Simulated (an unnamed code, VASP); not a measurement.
**C6F: VASP beside the unnamed code**

File INCAR:

```
SYSTEM = C6F
ALGO     = Normal         ! electronic algorithm
DIPOL    = 0.5 0.5 0.319
EDIFF    = 1E-7           ! SCF threshold, eV
ENCUT    = 520            ! plane-wave cutoff, eV
GGA      = PE             ! functional
IDIPOL   = 3            
ISIF     = 2              ! what is computed and relaxed
ISMEAR   = 0              ! smearing method
LASPH    = .TRUE.         ! aspherical terms in the spheres
LCHARG   = .FALSE.        ! write CHGCAR
LDIPOL   = .TRUE.       
LREAL    = .FALSE.        ! projectors in reciprocal space
LWAVE    = .FALSE.        ! write WAVECAR
NBANDS   = 44             ! bands
NELM     = 100            ! most SCF steps
PREC     = Accurate       ! precision mode
SIGMA    = 0.1            ! smearing width, eV
```

KPOINTS

```
k-points
0
G
  6 3 1
  0 0 0
```

The input POSCAR:

```
C6F
1.0
    4.9326910638      0.0000000000      0.0000000000
   -1.2331727660      8.7858796651      0.0000000000
    0.0000000000      0.0000000000     22.7907133841
C F
12 2
Direct
    0.0197005045      0.0788020181      0.1755100831
    0.5197005045      0.0788020181      0.1755100831
    0.2746256306      0.0985025226      0.2058124647
    0.7746256306      0.0985025226      0.2058124647
    0.2844758829      0.1379035317      0.2664172279
    0.7844758829      0.1379035317      0.2664172279
    0.0392967069      0.1571967486      0.2959398808
    0.5392967069      0.1571967486      0.2959398808
    0.0496769807      0.1987213712      0.3592739175
    0.5496769807      0.1987213712      0.3592739175
    0.3040736564      0.2163109051      0.3857147091
    0.8040736564      0.2163109051      0.3857147091
    0.3040736564      0.1362838601      0.5436737839
    0.3040736564      0.2963379502      0.5436737839
```

Input for the unnamed code:

```yaml
crystal:
  lattice:
    - [4.9326910638, 0.0, 0.0]
    - [-1.233172766, 8.7858796651, 0.0]
    - [0.0, 0.0, 22.7907133841]
  atoms:
    - { symbol: C, position: [0.0197005045, 0.0788020181, 0.1755100831] }
    - { symbol: C, position: [0.5197005045, 0.0788020181, 0.1755100831] }
    - { symbol: C, position: [0.2746256306, 0.0985025226, 0.2058124647] }
    - { symbol: C, position: [0.7746256306, 0.0985025226, 0.2058124647] }
    - { symbol: C, position: [0.2844758829, 0.1379035317, 0.2664172279] }
    - { symbol: C, position: [0.7844758829, 0.1379035317, 0.2664172279] }
    - { symbol: C, position: [0.0392967069, 0.1571967486, 0.2959398808] }
    - { symbol: C, position: [0.5392967069, 0.1571967486, 0.2959398808] }
    - { symbol: C, position: [0.0496769807, 0.1987213712, 0.3592739175] }
    - { symbol: C, position: [0.5496769807, 0.1987213712, 0.3592739175] }
    - { symbol: C, position: [0.3040736564, 0.2163109051, 0.3857147091] }
    - { symbol: C, position: [0.8040736564, 0.2163109051, 0.3857147091] }
    - { symbol: F, position: [0.3040736564, 0.1362838601, 0.5436737839] }
    - { symbol: F, position: [0.3040736564, 0.2963379502, 0.5436737839] }
basis:
  ecutwfc: 420
kpoints:
  mp_grid: { grid: [6, 3, 1] }
hamiltonian:
  xc: pbe
  pseudopotentials: { kind: paw, paw: { folder: soft_1 } }
scf:
  occupations: { method: gaussian, width: 0.1 }
output:
  forces: true
  eigenvalues: true
efield:
  axis: 3
  dipole_correction: true
  ramp_width: 0.04
```

Alike in both runs: task single point; functional PBE; k mesh 6 × 3 × 1; occupations gaussian, width 0.1 eV; no spin polarisation.

```csv
,VASP,unnamed code
version,VASP 6.6.1,unnamed code
potentials or method,"VASP PAW PBE potentials, release 64 (C, F)","scalar-relativistic, plane waves, PAW"
plane-wave cutoff (eV),520,420
valence electrons in the cell,62,62
```

|  | VASP | unnamed code | unnamed code less VASP |
| --- | --- | --- | --- |
| gap on the k mesh at the Fermi level (eV) | 0.10 | 0.09 | -0.003 |
| least direct gap on the mesh (eV) | 0.10 | 0.10 | -0.003 |
| rms of the force components (eV/Å) | 0.880 | 0.882 | +0.0018 |

Atom by atom the forces differ by 0.093 eV/Å (rms over components).

How long it took:

|  | VASP | unnamed code |
| --- | --- | --- |
| wall time | not given | 55 s |
| run on | 1 core | 1 thread |
| processor | Intel Xeon 8259CL | Arm Neoverse V2 |
| launch command | `mpirun -np 1 vasp_std > vasp.out` | `dft run input.yaml --threads 1 --pin off --max-ram 3072MiB --backend cpu --events-out ev --progress --plain --runs-dir out` |

Each time is that of a single run on a shared host, so it is rough. A run may also have computed things that aren't shown. The unnamed code was a development build.
